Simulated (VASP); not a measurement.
# InP in VASP: single point with PBE

Aim: the single point of InP with PBE.

Everything below comes from runs of VASP 6.6.1. Logs are shortened: lines on timing, memory, paths and dates and some standing lists are left out, and cuts for length are marked.

## (1) The cell of the first run

The cell holds a slab with vacuum, 6 atoms: a = 4.214 Å, b = 5.959 Å, c = 20.214 Å, α = 90.00°, β = 90.00°, γ = 90.00°.

## (2) Single point, PBE

POSCAR reads:

```
InP
1.0
    4.2139839818      0.0000000000      0.0000000000
    0.0000000000      5.9594732987      0.0000000000
    0.0000000000      0.0000000000     20.2140000000
In P
3 3
Direct
    0.2500000000      0.1250000000      0.3957657074
    0.7500000000      0.6250000000      0.5000000000
    0.2500000000      0.1250000000      0.6042342926
    0.7500000000      0.8750000000      0.3957657074
    0.2500000000      0.3750000000      0.5000000000
    0.7500000000      0.8750000000      0.6042342926
```

INCAR.step1 reads:

```
PREC = Accurate ; ENCUT = 520
EDIFF = 1E-6 ; ISMEAR = -1
SIGMA = 0.02 ; LREAL = False
LASPH = True ; NELM = 100
ALGO = Normal ; ISIF = 2
LWAVE = False ; LCHARG = True
LDIPOL = True ; IDIPOL = 3
DIPOL = 0.5 0.5 0.500 ; GGA = PE
NBANDS = 36
```

KPOINTS.step1 reads:

```
Automatic mesh
0
Gamma
  6 5 1
```

INCAR.step2 reads:

```
PREC = Accurate ; ENCUT = 520
EDIFF = 1E-6 ; ISMEAR = -5
SIGMA = 0.02 ; LREAL = False
LASPH = True ; NELM = 100
ALGO = Normal ; ISIF = 2
LWAVE = False ; LCHARG = False
LDIPOL = True ; IDIPOL = 3
DIPOL = 0.5 0.5 0.500 ; GGA = PE
LORBIT = 11 ; NBANDS = 36
NEDOS = 1001 ; ICHARG = 11
```

KPOINTS.step2 reads:

```
Automatic mesh
0
Gamma
  9 8 1
```

Potentials or basis: VASP PAW PBE potentials, release 64 (In_d, P).

Run with:

```console
$ cat potpaw_PBE.64/In_d/POTCAR potpaw_PBE.64/P/POTCAR > POTCAR
$ cp INCAR.step1 INCAR
$ cp KPOINTS.step1 KPOINTS
$ mpirun -np 1 vasp_std > vasp.out
$ cp INCAR.step2 INCAR
$ cp KPOINTS.step2 KPOINTS
$ mpirun -np 1 vasp_std > vasp.out
```

OUTCAR:

```text
PREC = Accurate
   ENCUT = 520
   EDIFF = 1E-6
   ISMEAR = -5
   LREAL = False
   LASPH = True
   NELM = 100
   ISIF = 2
   GGA = PE
   LORBIT = 11
   ICHARG = 11

 ion  position               nearest neighbor table
   1  0.250  0.125  0.396-   5 2.58   4 2.58   4 2.58
   2  0.750  0.625  0.500-   4 2.58   6 2.58   5 2.58   5 2.58
   3  0.250  0.125  0.604-   5 2.58   6 2.58   6 2.58
   4  0.750  0.875  0.396-   2 2.58   1 2.58   1 2.58
   5  0.250  0.375  0.500-   1 2.58   3 2.58   2 2.58   2 2.58
   6  0.750  0.875  0.604-   2 2.58   3 2.58   3 2.58

  LATTYP: Found a simple orthorhombic cell.
 ALAT       =     4.2139839818
 B/A-ratio  =     1.4142135624
 C/A-ratio  =     4.7968858181

  Lattice vectors:

 A1 = (   4.2139839818,   0.0000000000,   0.0000000000)
 A2 = (   0.0000000000,   5.9594732987,   0.0000000000)
 A3 = (   0.0000000000,   0.0000000000,  20.2140000000)

Analysis of symmetry for initial positions (statically):
=====================================================================
 Subroutine PRICEL returns:
 Original cell was already a primitive cell.

 Routine SETGRP: Setting up the symmetry group for a
 simple orthorhombic supercell.

 Subroutine GETGRP returns: Found  4 space group operations
 (whereof  2 operations were pure point group operations)
 out of a pool of  8 trial point group operations.

The static configuration has the point symmetry C_1h.
 The point group associated with its full space group is C_2v.

Analysis of symmetry for dynamics (positions and initial velocities):
=====================================================================
 Subroutine PRICEL returns:
 Original cell was already a primitive cell.

 Routine SETGRP: Setting up the symmetry group for a
 simple orthorhombic supercell.

 Subroutine GETGRP returns: Found  4 space group operations
 (whereof  2 operations were pure point group operations)
 out of a pool of  8 trial point group operations.

The dynamic configuration has the point symmetry C_1h.
 The point group associated with its full space group is C_2v.

 Subroutine INISYM returns: Found  4 space group operations
 (whereof  2 operations are pure point group operations),
 and found     1 'primitive' translations

----------------------------------------------------------------------------------------

                                     Primitive cell

  volume of cell :     507.6367

  direct lattice vectors                    reciprocal lattice vectors
     4.213983982  0.000000000  0.000000000     0.237305126  0.000000000  0.000000000
     0.000000000  5.959473299  0.000000000     0.000000000  0.167800064  0.000000000
     0.000000000  0.000000000 20.214000000     0.000000000  0.000000000  0.049470664

  length of vectors
     4.213983982  5.959473299 20.214000000     0.237305126  0.167800064  0.049470664

  position of ions in fractional coordinates (direct lattice)
     0.250000000  0.125000000  0.395765707
     0.750000000  0.625000000  0.500000000
     0.250000000  0.125000000  0.604234293
     0.750000000  0.875000000  0.395765707
     0.250000000  0.375000000  0.500000000
     0.750000000  0.875000000  0.604234293

  ion indices of the primitive-cell ions
   primitive index   ion index
                 1           1
                 2           2
                 3           3
                 4           4
                 5           5
                 6           6

----------------------------------------------------------------------------------------

 KPOINTS: Automatic mesh

Automatic generation of k-mesh.
 Grid dimensions read from file:
 generate k-points for:    9    8    1

 Generating k-lattice:

  Cartesian coordinates                     Fractional coordinates (reciprocal lattice)
     0.026367236  0.000000000  0.000000000     0.111111111  0.000000000  0.000000000
     0.000000000  0.020975008  0.000000000     0.000000000  0.125000000  0.000000000
     0.000000000  0.000000000  0.049470664     0.000000000  0.000000000  1.000000000

  Length of vectors
     0.026367236  0.020975008  0.049470664

  Shift w.r.t. Gamma in fractional coordinates (k-lattice)
     0.000000000  0.000000000  0.000000000

 TETIRR: Found    204 inequivalent tetrahedra from      432

 Subroutine IBZKPT returns following result:
 ===========================================

 Found     25 irreducible k-points:

 Following reciprocal coordinates:
            Coordinates               Weight
  0.000000  0.000000  0.000000      1.000000
  0.111111  0.000000  0.000000      2.000000
  0.222222  0.000000  0.000000      2.000000
  0.333333  0.000000  0.000000      2.000000
  0.444444  0.000000  0.000000      2.000000
  0.000000  0.125000  0.000000      2.000000
[... 16 lines left out ...]
  0.222222  0.500000  0.000000      2.000000
  0.333333  0.500000  0.000000      2.000000
   k-points           NKPTS =     25   k-points in BZ     NKDIM =     25   number of bands    NBANDS=     36
   number of dos      NEDOS =   1001   number of ions     NIONS =      6
   total plane-waves  NPLWV = 230400
   dimension x,y,z NGX =    32 NGY =   48 NGZ =  150
   dimension x,y,z NGXF=    64 NGYF=   96 NGZF=  300
   ions per type =               3   3
   NGX,Y,Z   is equivalent  to a cutoff of  12.62, 13.39, 12.34 a.u.
   NGXF,Y,Z  is equivalent  to a cutoff of  25.25, 26.78, 24.67 a.u.
 SYSTEM =  unknown system
   PREC   = accura    normal or accurate (medium, high low for compatibility)
   ISTART =      0    job   : 0-new  1-cont  2-samecut
   ICHARG =     11    charge: 1-file 2-atom 10-const
   ISPIN  =      1    spin polarized calculation?
   LNONCOLLINEAR =      F non collinear calculations
   LSORBIT =      F    spin-orbit coupling
   LASPH  =      T    aspherical Exc in radial PAW
   ENCUT  =  520.0 eV  38.22 Ry    6.18 a.u.   7.84 11.08 37.58*2*pi/ulx,y,z
   NELM   =    100;   NELMIN=  2; NELMDL=  0     # of ELM steps
   EDIFF  = 0.1E-05   stopping-criterion for ELM
   LREAL  =      F    real-space projection
   EDIFFG = 0.1E-04   stopping-criterion for IOM
   NSW    =      0    number of steps for IOM
   IBRION =     -1    ionic relax: 0-MD 1-quasi-New 2-CG
   NFREE  =      0    steps in history (QN), initial steepest desc. (CG)
   ISIF   =      2    stress and relaxation
   ISYM   =      2    0-nonsym 1-usesym 2-fastsym
   POTIM  = 0.5000    time-step for ionic-motion
   TEBEG  =    0.0;   TEEND  =   0.0 temperature during run
   PSTRESS=    0.0 pullay stress
   NELECT =      54.0000    total number of electrons
   NUPDOWN=      -1.0000    fix difference up-down
   EMIN   =  10.00;   EMAX   =-10.00  energy-range for DOS
   EFERMI =   0.00;   METHOD = LEGACY
   ISMEAR =    -5;   SIGMA  =   0.02  broadening in eV -4-tet -1-fermi 0-gaus
   EFERMI_NEDOS =   21; number of points for ismear=-14 and -15
   IALGO  =     38    algorithm
   IMIX   =      4    mixing-type and parameters
     AMIX     =   0.40;   BMIX     =  1.00
     AMIX_MAG =   1.60;   BMIX_MAG =  1.00
  volume/ion in A,a.u.               =      84.61       570.95
  Fermi-wavevector in a.u.,A,eV,Ry     =   0.775690  1.465842  8.186565  0.601696
  Thomas-Fermi vector in A             =   1.878011
   LORBIT       =     11    0 simple, 1 ext, 2 COOP (PROOUT), +10 PAW based schemes
   GGA     = PE    functional components
   LHFCALC =     F    Hartree Fock is set to
   AEXX    =    0.0000 exact exchange contribution
   IVDW    =     0    specifies the selected vdW correction
   LEPSILON=     F    determine dielectric tensor
   LRPA    =     F    only Hartree local field effects (RPA)
 non-spin polarized calculation
 Fermi weights with tetrahedron method with Bloechl corrections
  energy-cutoff  :      520.00
  volume of cell :      507.64
 maximum number of plane-waves:     13719
 NGX is ok and might be reduce to    32

 number of electron      54.0000013 magnetization

 dipolmoment           0.000000      0.000000     -0.000000 electrons x Angstroem

 Free energy of the ion-electron system (eV)
  ---------------------------------------------------
  ext. energy  EPLUGINS =         0.00000000
  ---------------------------------------------------
  free energy    TOTEN  =       -22.18948956 eV

  energy without entropy =      -22.18948956  energy(sigma->0) =      -22.18948956

 E-fermi :  -1.6767     XC(G=0):  -3.5766

 val. band max:       -1.6917436357   @ k =   0.4444   0.5000   0.0000
 cond. band min:      -1.6633792668   @ k =   0.4444   0.5000   0.0000
 fundamental gap:      0.0283643688
 Fermi energy:        -1.6766611723

 k-point     1 :       0.0000    0.0000    0.0000
  band No.  band energies     occupation
      1     -16.2443      2.00000
      2     -16.1830      2.00000
      3     -16.1717      2.00000
      4     -16.1624      2.00000
      5     -16.1164      2.00000
      6     -16.1125      2.00000
[... 28 lines left out ...]
     35       2.7427      0.00000
     36       2.9332      0.00000

 k-point     2 :       0.1111    0.0000    0.0000
  band No.  band energies     occupation
      1     -16.2436      2.00000
      2     -16.1818      2.00000
      3     -16.1703      2.00000
      4     -16.1630      2.00000
      5     -16.1223      2.00000
      6     -16.1177      2.00000
[... 28 lines left out ...]
     35       2.7888      0.00000
     36       2.9793      0.00000
[... 817 lines left out ...]
     35       3.3152      0.00000
     36       3.5715      0.00000

 k-point    24 :       0.3333    0.5000    0.0000
  band No.  band energies     occupation
      1     -16.2352      2.00000
      2     -16.1806      2.00000
      3     -16.1800      2.00000
      4     -16.1594      2.00000
      5     -16.1477      2.00000
      6     -16.1266      2.00000
[... 28 lines left out ...]
     35       3.4295      0.00000
     36       3.7082      0.00000

 [... further k-points ...]

------------------------ aborting loop because EDIFF is reached ----------------------------------------

 vacuum level on the upper side and lower side of the slab       (xc-potential included)        -0.087        -0.087

  FORCE on cell =-STRESS in cart. coord.  units (eV):
  Direction    XX          YY          ZZ          XY          YZ          ZX
  --------------------------------------------------------------------------------------
  -------------------------------------------------------------------------------------
  Total       -3.1346021     -3.6878929      0.7990630      0.0000000      0.0000000      0.0000000
  in kB       -9.8932727    -11.6395412      2.5219623      0.0000000      0.0000000      0.0000000
  external PRESSURE =      -6.3369505 kB  Pullay stress =       0.0000000 kB

 VOLUME and BASIS-vectors are now :
 -----------------------------------------------------------------------------
  energy-cutoff  :      520.00
  volume of cell :      507.64
      direct lattice vectors                 reciprocal lattice vectors
     4.213983982  0.000000000  0.000000000     0.237305126  0.000000000  0.000000000
     0.000000000  5.959473299  0.000000000     0.000000000  0.167800064  0.000000000
     0.000000000  0.000000000 20.214000000     0.000000000  0.000000000  0.049470664

 POSITION                                       TOTAL-FORCE (eV/Angst)
 -----------------------------------------------------------------------------------
      1.05350      0.74493      8.00001         0.000000     -1.210487      0.811685
      3.16049      3.72467     10.10700        -0.000000      0.637644      0.000000
      1.05350      0.74493     12.21399         0.000000     -1.210487     -0.811685
      3.16049      5.21454      8.00001        -0.000000      0.511902     -1.181545
      1.05350      2.23480     10.10700        -0.000000      0.759527      0.000000
      3.16049      5.21454     12.21399        -0.000000      0.511902      1.181545
 -----------------------------------------------------------------------------------
    total drift:                                0.000000     -0.002552     -0.000000

  FREE ENERGIE OF THE ION-ELECTRON SYSTEM (eV)
  ---------------------------------------------------
  free  energy   TOTEN  =       -22.1894895569 eV

  energy  without entropy=      -22.1894895569  energy(sigma->0) =      -22.18948956

 vacuum level on the upper side and lower side of the slab         2.880         2.880

 total charge

# of ion       s       p       d       tot
------------------------------------------
    1        0.895   0.564   9.876  11.335
    2        0.839   0.701   9.888  11.429
    3        0.895   0.564   9.876  11.335
    4        1.067   1.404   0.000   2.471
    5        1.055   1.433   0.000   2.488
    6        1.067   1.404   0.000   2.471
--------------------------------------------------
tot          5.818   6.069  29.640  41.528
```

Wall time 12 min (1 thread of Intel Xeon Platinum 8259CL at 2.50GHz (Skylake/Cascade Lake), shared host); peak memory 0.69 GiB.

Results:

| Item | Value |
| --- | --- |
| Valence electrons inside the program's atomic spheres | In 11.34, 11.43 (each value once); P 2.47, 2.49 (each value once) |

Caveat: spin-orbit coupling is left out, which moves the levels of the heavy elements.
